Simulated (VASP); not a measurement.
Wanted: the native input for a VASP 6.6.1 run.

```yaml
Task: single point
Functional: r2SCAN
Dispersion: rVV10
Potentials_or_basis: VASP PAW PBE potentials, release 64 (Mo_sv)
Cutoff: 550 eV
k_mesh: 18 × 18 × 18
Occupations: gaussian, width 0.1 eV
Spin: no spin polarisation
Dipole_correction: no
Further_INCAR_settings: ALGO = Normal; EDIFF = 1e-06; NBANDS = 13
```

Crystal: Mo.

```
Mo
1.0
    -1.57174    1.57174    1.57174
     1.57174   -1.57174    1.57174
     1.57174    1.57174   -1.57174
Mo
1
Direct
  0.00000 0.00000 0.00000
```

One way to write it, as run:

POSCAR

```
Mo
1.0
   -1.5717351849      1.5717351849      1.5717351849
    1.5717351849     -1.5717351849      1.5717351849
    1.5717351849      1.5717351849     -1.5717351849
Mo
1
Direct
    0.0000000000      0.0000000000      0.0000000000
```

INCAR.step1

```
  PREC = Accurate
  ENCUT = 550
  ISMEAR = 0
  SIGMA = 0.1
  LREAL = F
  LASPH = T
  NELM = 120
  NBANDS = 13
  GGA = PE
  ALGO = Normal
  EDIFF = 1E-5
  LWAVE = T
  LCHARG = F
  GGA_COMPAT = F
```

INCAR.step2

```
  PREC = Accurate
  ENCUT = 550
  EDIFF = 1E-6
  ISMEAR = 0
  SIGMA = 0.1
  LREAL = F
  LASPH = T
  NELM = 120
  ALGO = Normal
  ISIF = 2
  LWAVE = F
  LCHARG = F
  METAGGA = R2SCAN
  LMIXTAU = T
  LUSE_VDW = T
  IVDW_NL = 2
  BPARAM = 11.95
  CPARAM = 0.0093
  NBANDS = 13
  ISTART = 1
  GGA_COMPAT = F
```

KPOINTS

```
Automatic mesh
0
Gamma
  18 18 18
```

Potentials or basis: VASP PAW PBE potentials, release 64 (Mo_sv).

Launch:

```bash
$ cat potpaw_PBE.64/Mo_sv/POTCAR > POTCAR
$ cp INCAR.step1 INCAR
$ mpirun -np 1 vasp_std > vasp.out
$ cp INCAR.step2 INCAR
$ mpirun -np 1 vasp_std > vasp.out
```

It gave:

| Item | Value |
| --- | --- |
| Pressure | 1.4 GPa |
| Band gap on the k mesh | zero (bands 7 and 8 overlap by 5.62 eV) |

Caveat: the PAW data sets were made with another functional, which shifts forces and pressure a little.

Run time: 2.1 min on 1 thread of Intel Xeon 8481C, on a shared host, peak memory 0.24 GiB.
